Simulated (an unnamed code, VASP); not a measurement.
# SbMo: VASP beside the unnamed code

```
Mo Sb
1.0
     0.00000    3.03200    3.03200
     3.06263   -0.03063    3.06263
     3.06263    3.06263   -0.03063
Mo Sb
1 1
Direct
  0.00000 0.00000 0.00000
  0.25000 0.25000 0.25000
```

Change from the starting cell: strain e4 = -0.02, atoms carried along.

Alike in both runs: task single point; functional PBE; k mesh 10 × 10 × 10; occupations gaussian, width 0.05 eV; no spin polarisation.

```csv
,VASP,unnamed code
version,VASP 6.6.1,unnamed code
potentials or method,"VASP PAW PBE potentials, release 64 (Mo_sv, Sb), cutoff 520 eV","scalar-relativistic, plane waves, PAW"
valence electrons in the cell,19,29
```

The unnamed code gave:

```
gap on the k mesh at the Fermi level (eV)                     : none
pressure (GPa)                                                : 0.0
traceless stress, the component that is largest in VASP (GPa) : 0.96
rms of the force components (eV/Å)                            : 0.201
```

Problem. Estimate VASP's values.

Solution. gap on the k mesh at the Fermi level (eV): none; pressure (GPa): 0.0; traceless stress, the component that is largest in VASP (GPa): 0.95; rms of the force components (eV/Å): 0.199.

Atom by atom the forces differ by 0.002 eV/Å (rms over components). A gap of «none» marks a metal or a gap that the smearing closes. With one functional, cell and mesh, what is left measures potentials, basis and numerics. VASP's potentials hold 19 valence electrons a cell and the unnamed code's 29, so a difference there can come from the potentials and not from the codes.

Spin-orbit coupling is off throughout.

How long it took:

|  | VASP | unnamed code |
| --- | --- | --- |
| wall time | not given | 8.1 s |
| run on | 1 core | 2 threads |
| processor | Intel Xeon 6975P-C (Granite Rapids) | Arm Neoverse V1 |
| launch command | `mpirun -np 1 vasp_std > vasp.out` | `dft run input.yaml --threads 2 --pin off --max-ram 2662MiB --backend cpu --events-out ev --progress --plain --runs-dir out` |

Each time is that of a single run on a shared host, so it is rough. A time includes anything else that the run computed. The unnamed code was a development build.
